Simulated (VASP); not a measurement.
# Te (P6/mmm) in VASP: further runs

Runs on Te. Level: revPBE. Tasks: relaxation of cell and atoms, single point.

Everything below comes from runs of VASP 6.6.1. Logs are shortened: lines on timing, memory, paths and dates and some standing lists are left out, and cuts for length are marked.

## (1) The cell of the first run

The structure is hexagonal, space group P6/mmm (No. 191). Conventional cell: a = 5.462 Å, b = 5.462 Å, c = 3.348 Å, α = 90.00°, β = 90.00°, γ = 120.00°. Within 4.4 Å of Te (site symmetry 6/mmm) lie 14 Te at 3.35 to 3.57 Å. Within 4.1 Å of Te (site symmetry -6m2) lie 11 Te at 3.15 to 3.57 Å.

This isn't the form of Te at room conditions, which is trigonal, of chains.

## (2) Relaxation of cell and atoms, revPBE

Input file INCAR:

```
PREC = Accurate
ENCUT = 500
EDIFF = 1E-7
ISMEAR = -1
SIGMA = 0.1
LREAL = F
LASPH = T
NELM = 120
ALGO = Normal
ISIF = 3
LWAVE = F
LCHARG = F
GGA = RE
IBRION = 2
NSW = 80
EDIFFG = -0.01
GGA_COMPAT = F
NELMIN = 4
```

Input file KPOINTS:

```
regular mesh
0
Gamma
  7 7 9
```

Input file POSCAR:

```
Te
1.0
    5.4620799878      0.0000000000      0.0000000000
   -2.7310399939      4.7303000269      0.0000000000
    0.0000000000      0.0000000000      3.3482550325
Te
3
Direct
    0.0000000000      0.0000000000      0.0000000000
    0.3333333333      0.6666666667      0.5000000000
    0.6666666667      0.3333333333      0.5000000000
```

Potentials or basis: VASP PAW PBE potentials, release 64 (Te).

The run is started by

```bash
$ cat potpaw_PBE.64/Te/POTCAR > POTCAR
$ mpirun -np 1 vasp_std > vasp.out
```

OUTCAR:

```text
PREC = Accurate
   ENCUT = 500
   EDIFF = 1E-7
   ISMEAR = -1
   LREAL = F
   LASPH = T
   NELM = 120
   ISIF = 3
   GGA = RE
   IBRION = 2
   NSW = 80
   EDIFFG = -0.01
   NELMIN = 4

 ion  position               nearest neighbor table
   1  0.000  0.000  0.000-   2 3.57   3 3.57   2 3.57   3 3.57   2 3.57   2 3.57   3 3.57   3 3.57
                             3 3.57   3 3.57   2 3.57   2 3.57
   2  0.333  0.667  0.500-   3 3.15   3 3.15   3 3.15   1 3.57   1 3.57   1 3.57   1 3.57   1 3.57
                             1 3.57
   3  0.667  0.333  0.500-   2 3.15   2 3.15   2 3.15   1 3.57   1 3.57   1 3.57   1 3.57   1 3.57
                             1 3.57

  LATTYP: Found a hexagonal cell.
 ALAT       =     5.4620799878
 C/A-ratio  =     0.6130000000

  Lattice vectors:

 A1 = (   5.4620799878,   0.0000000000,   0.0000000000)
 A2 = (  -2.7310399939,   4.7303000269,   0.0000000000)
 A3 = (   0.0000000000,   0.0000000000,   3.3482550325)

Analysis of symmetry for initial positions (statically):
=====================================================================
 Subroutine PRICEL returns:
 Original cell was already a primitive cell.

 Routine SETGRP: Setting up the symmetry group for a
 hexagonal supercell.

 Subroutine GETGRP returns: Found 24 space group operations
 (whereof 24 operations were pure point group operations)
 out of a pool of 24 trial point group operations.

The static configuration has the point symmetry D_6h.

Analysis of symmetry for dynamics (positions and initial velocities):
=====================================================================
 Subroutine PRICEL returns:
 Original cell was already a primitive cell.

 Routine SETGRP: Setting up the symmetry group for a
 hexagonal supercell.

 Subroutine GETGRP returns: Found 24 space group operations
 (whereof 24 operations were pure point group operations)
 out of a pool of 24 trial point group operations.

The dynamic configuration has the point symmetry D_6h.

 Subroutine INISYM returns: Found 24 space group operations
 (whereof 24 operations are pure point group operations),
 and found     1 'primitive' translations

----------------------------------------------------------------------------------------

                                     Primitive cell

  volume of cell :      86.5098

  direct lattice vectors                    reciprocal lattice vectors
     5.462079988  0.000000000  0.000000000     0.183080439  0.105701541  0.000000000
    -2.731039994  4.730300027  0.000000000     0.000000000  0.211403081  0.000000000
     0.000000000  0.000000000  3.348255033     0.000000000  0.000000000  0.298663032

  length of vectors
     5.462079988  5.462079988  3.348255033     0.211403081  0.211403081  0.298663032

  position of ions in fractional coordinates (direct lattice)
     0.000000000  0.000000000  0.000000000
     0.333333333  0.666666667  0.500000000
     0.666666667  0.333333333  0.500000000

  ion indices of the primitive-cell ions
   primitive index   ion index
                 1           1
                 2           2
                 3           3

----------------------------------------------------------------------------------------

 KPOINTS: regular mesh

Automatic generation of k-mesh.
 Grid dimensions read from file:
 generate k-points for:    7    7    9

 Generating k-lattice:

  Cartesian coordinates                     Fractional coordinates (reciprocal lattice)
     0.026154348  0.015100220  0.000000000     0.142857143  0.000000000  0.000000000
     0.000000000  0.030200440  0.000000000     0.000000000  0.142857143  0.000000000
     0.000000000  0.000000000  0.033184781     0.000000000  0.000000000  0.111111111

  Length of vectors
     0.030200440  0.030200440  0.033184781

  Shift w.r.t. Gamma in fractional coordinates (k-lattice)
     0.000000000  0.000000000  0.000000000

 Subroutine IBZKPT returns following result:
 ===========================================

 Found     40 irreducible k-points:

 Following reciprocal coordinates:
            Coordinates               Weight
  0.000000  0.000000  0.000000      1.000000
  0.142857 -0.000000  0.000000      6.000000
  0.285714 -0.000000  0.000000      6.000000
  0.428571  0.000000  0.000000      6.000000
  0.142857  0.142857  0.000000      6.000000
  0.285714  0.142857  0.000000     12.000000
[... 16 lines left out ...]
  0.428571  0.142857  0.222222     12.000000
  0.285714  0.285714  0.222222     12.000000
 [... further k-points ...]
   k-points           NKPTS =     40   k-points in BZ     NKDIM =     40   number of bands    NBANDS=     13
   number of dos      NEDOS =    301   number of ions     NIONS =      3
   total plane-waves  NPLWV =  38400
   dimension x,y,z NGX =    40 NGY =   40 NGZ =   24
   dimension x,y,z NGXF=    80 NGYF=   80 NGZF=   48
   ions per type =               3
   NGX,Y,Z   is equivalent  to a cutoff of  12.17, 12.17, 11.92 a.u.
   NGXF,Y,Z  is equivalent  to a cutoff of  24.35, 24.35, 23.83 a.u.
 SYSTEM =  unknown system
   PREC   = accura    normal or accurate (medium, high low for compatibility)
   ISTART =      0    job   : 0-new  1-cont  2-samecut
   ICHARG =      2    charge: 1-file 2-atom 10-const
   ISPIN  =      1    spin polarized calculation?
   LNONCOLLINEAR =      F non collinear calculations
   LSORBIT =      F    spin-orbit coupling
   LASPH  =      T    aspherical Exc in radial PAW
   ENCUT  =  500.0 eV  36.75 Ry    6.06 a.u.   9.96  9.96  6.10*2*pi/ulx,y,z
   NELM   =    120;   NELMIN=  4; NELMDL= -5     # of ELM steps
   EDIFF  = 0.1E-06   stopping-criterion for ELM
   LREAL  =      F    real-space projection
   EDIFFG = -.1E-01   stopping-criterion for IOM
   NSW    =     80    number of steps for IOM
   IBRION =      2    ionic relax: 0-MD 1-quasi-New 2-CG
   NFREE  =      1    steps in history (QN), initial steepest desc. (CG)
   ISIF   =      3    stress and relaxation
   ISYM   =      2    0-nonsym 1-usesym 2-fastsym
   POTIM  = 0.5000    time-step for ionic-motion
   TEBEG  =    0.0;   TEEND  =   0.0 temperature during run
   PSTRESS=    0.0 pullay stress
   NELECT =      18.0000    total number of electrons
   NUPDOWN=      -1.0000    fix difference up-down
   EMIN   =  10.00;   EMAX   =-10.00  energy-range for DOS
   EFERMI =   0.00;   METHOD = LEGACY
   ISMEAR =    -1;   SIGMA  =   0.10  broadening in eV -4-tet -1-fermi 0-gaus
   EFERMI_NEDOS =   21; number of points for ismear=-14 and -15
   IALGO  =     38    algorithm
   IMIX   =      4    mixing-type and parameters
     AMIX     =   0.40;   BMIX     =  1.00
     AMIX_MAG =   1.60;   BMIX_MAG =  1.00
  volume/ion in A,a.u.               =      28.84       194.60
  Fermi-wavevector in a.u.,A,eV,Ry     =   0.970087  1.833198 12.804012  0.941068
  Thomas-Fermi vector in A             =   2.100193
   LORBIT       =      0    0 simple, 1 ext, 2 COOP (PROOUT), +10 PAW based schemes
   GGA     = RE    functional components
   LHFCALC =     F    Hartree Fock is set to
   AEXX    =    0.0000 exact exchange contribution
   IVDW    =     0    specifies the selected vdW correction
   LEPSILON=     F    determine dielectric tensor
   LRPA    =     F    only Hartree local field effects (RPA)
 conjugate gradient relaxation of ions
 non-spin polarized calculation
  energy-cutoff  :      500.00
  volume of cell :       86.51
 maximum number of plane-waves:      2218
 NGX is ok and might be reduce to    40

--------------------------------------- Ionic step        1  -------------------------------------------

 number of electron      17.9999999 magnetization

 Free energy of the ion-electron system (eV)
  ---------------------------------------------------
  ext. energy  EPLUGINS =         0.00000000
  ---------------------------------------------------
  free energy    TOTEN  =        -7.39229915 eV

  energy without entropy =       -7.31985506  energy(sigma->0) =       -7.35607710

------------------------ aborting loop because EDIFF is reached ----------------------------------------

  FORCE on cell =-STRESS in cart. coord.  units (eV):
  Direction    XX          YY          ZZ          XY          YZ          ZX
  --------------------------------------------------------------------------------------
  -------------------------------------------------------------------------------------
  Total        0.6657183      0.6657183      0.4725488      0.0000000     -0.0000000      0.0000000
  in kB       12.3292250     12.3292250      8.7516910      0.0000000     -0.0000000      0.0000000
  external PRESSURE =      11.1367137 kB  Pullay stress =       0.0000000 kB
[... 92 lines left out ...]
  FREE ENERGIE OF THE ION-ELECTRON SYSTEM (eV)
  ---------------------------------------------------
  free  energy   TOTEN  =        -7.3989308065 eV

  energy  without entropy=       -7.3235152955  energy(sigma->0) =       -7.36122305

[... ionic steps 4 to 7 ...]

--------------------------------------- Ionic step        8  -------------------------------------------

 number of electron      17.9999998 magnetization

------------------------ aborting loop because EDIFF is reached ----------------------------------------
[... 69 lines left out ...]
--------------------------------------- Ionic step       10  -------------------------------------------

 number of electron      17.9999998 magnetization

 Free energy of the ion-electron system (eV)
  ---------------------------------------------------
  ext. energy  EPLUGINS =         0.00000000
  ---------------------------------------------------
  free energy    TOTEN  =        -7.40424289 eV

  energy without entropy =       -7.32067887  energy(sigma->0) =       -7.36246088

 E-fermi :   7.4777     XC(G=0):  -9.8640

 val. band max:        7.4453032147   @ k =   0.0000   0.0000   0.2222
 cond. band min:       7.5026546931   @ k =   0.2857  -0.0000   0.1111
 fundamental gap:      0.0573514784
 Fermi energy:         7.4776797604

 k-point     1 :       0.0000    0.0000    0.0000
  band No.  band energies     occupation
      1      -6.2211      2.00000
      2      -2.9945      2.00000
      3      -2.9831      2.00000
      4       3.0098      2.00000
      5       3.0098      2.00000
      6       3.4591      2.00000
      7       3.4591      2.00000
      8       7.8210      0.06253
      9      10.0855      0.00000
     10      10.0855      0.00000
     11      10.4990      0.00000
     12      10.6727      0.00000
     13      12.6526      0.00000
[... 354 lines left out ...]
  band No.  band energies     occupation
      1      -4.4173      2.00000
      2      -3.8621      2.00000
      3      -3.5923      2.00000
      4       3.2231      2.00000
      5       3.9247      2.00000
      6       4.8438      2.00000
      7       5.6601      2.00000
      8       6.0217      2.00000
      9       6.7668      1.99837
     10       8.2875      0.00061
     11       8.3651      0.00028
     12       8.9780      0.00000
     13      13.8923      0.00000

 [... further k-points ...]
[... 5 lines left out ...]
  --------------------------------------------------------------------------------------
  -------------------------------------------------------------------------------------
  Total        0.0015073      0.0015073      0.0066592      0.0000000      0.0000000      0.0000000
  in kB        0.0272633      0.0272633      0.1204460      0.0000000      0.0000000      0.0000000
  external PRESSURE =       0.0583242 kB  Pullay stress =       0.0000000 kB
[... 18 lines left out ...]
  FREE ENERGIE OF THE ION-ELECTRON SYSTEM (eV)
  ---------------------------------------------------
  free  energy   TOTEN  =        -7.4042428927 eV

  energy  without entropy=       -7.3206788727  energy(sigma->0) =       -7.36246088

 reached required accuracy - stopping structural energy minimisation
```

Run time: 3 min. Hardware: 1 thread of Intel Xeon (Emerald Rapids), shared host; peak memory 0.21 GiB.

Results:

| Quantity | Value |
| --- | --- |
| Free energy | -7.4042 eV |
| Relaxed volume | 29.53 Å³/atom |
| Relaxed cell | a = 5.579 Å, b = 5.579 Å, c = 3.286 Å, α = 90.00°, β = 90.00°, γ = 120.00° |
| Space group after relaxing (to 0.1 Å) | P6/mmm (No. 191) |
| Energy gained by relaxing | 4.0 meV/atom |
| Ionic steps | 10 |
| Pressure after relaxing | 0.0 GPa |
| Band gap on the k mesh | zero (bands 9 and 10 overlap by 4.44 eV) |

The path:
```
step  energy change (eV)  largest force (eV/Å)  pressure (GPa)  volume (Å³)
   1              0.0000                0.0000            1.11        86.51
   2             -0.0060                0.0000           -0.36        89.04
   3             -0.0066                0.0000           -0.02        88.42
   4             -0.0071                0.0000           -0.02        88.42
   5             -0.0089                0.0000           -0.02        88.43
   6             -0.0118                0.0000            0.06        88.44
   7             -0.0118                0.0000            0.11        88.43
   8             -0.0119                0.0000            0.08        88.43
   9             -0.0116                0.0000           -0.22        89.01
  10             -0.0119                0.0000            0.01        88.58
```

Final structure:
```xyz
3
Lattice="5.5795 0.0000 0.0000 -2.7897 4.8319 0.0000 0.0000 0.0000 3.2857" Properties=species:S:1:pos:R:3 pbc="T T T"
Te    0.0000    0.0000    0.0000
Te    0.0000    3.2213    1.6428
Te    2.7897    1.6106    1.6428
```

Caveat: the PAW data sets were made with another functional, which shifts forces and pressure a little; spin-orbit coupling is left out, which moves the levels of the heavy elements.

## (3) Single point, revPBE (30.78 Å³/atom)

This run uses another cell than the first one, of 30.78 Å³/atom.

Input file INCAR:

```
ALGO = Normal
EDIFF = 1E-6
ENCUT = 500
GGA = RE
GGA_COMPAT = F
ISIF = 2
ISMEAR = -1
LASPH = T
LCHARG = F
LREAL = F
LWAVE = F
NBANDS = 16
NELM = 120
PREC = Accurate
SIGMA = 0.1
```

Input file KPOINTS:

```
k-points
0
Gamma
  8 8 11
```

Input file POSCAR:

```
Te
1.0
    5.6601570216      0.0000000000      0.0000000000
   -2.8300785108      4.9018397701      0.0000000000
    0.0000000000      0.0000000000      3.3280792853
Te
3
Direct
    0.0000000000      0.0000000000      0.0000000000
    0.3333333333      0.6666666667      0.5000000000
    0.6666666667      0.3333333333      0.5000000000
```

Potentials or basis: VASP PAW PBE potentials, release 64 (Te).

The run is started by

```bash
$ cat potpaw_PBE.64/Te/POTCAR > POTCAR
$ mpirun -np 1 vasp_std > vasp.out
```

Wall time 72 s (1 thread of Intel Xeon (Emerald Rapids), shared host); peak memory 0.23 GiB.

The run converged. Its results:

* Free energy: -7.3737 eV
* Pressure: -1.9 GPa
* Band gap on the k mesh: zero (bands 9 and 10 overlap by 4.57 eV)

Stress tensor (GPa, compression positive):
```
-1.32  0.00  0.00
 0.00 -1.32  0.00
 0.00  0.00 -3.18
```

Levels at points of the mesh, in eV from the Fermi level:
| k point | band 6 | band 7 | band 8 | band 9 | band 10 | band 11 | band 12 | band 13 |
| --- | --- | --- | --- | --- | --- | --- | --- | --- |
| (0.00, 0.00, 0.00) | -3.80 | -3.80 | 0.32 | 2.39 | 2.39 | 2.76 | 2.96 | 5.21 |
| (0.50, 0.00, 0.00) | -2.20 | -0.28 | 0.04 | 0.28 | 1.39 | 1.55 | 2.51 | 5.42 |

Caveat: the PAW data sets were made with another functional, which shifts forces and pressure a little; spin-orbit coupling is left out, which moves the levels of the heavy elements.

(Continued in part 2 of 2.)

The gap in the log of VASP goes by the Fermi energy; the results here count the filled bands.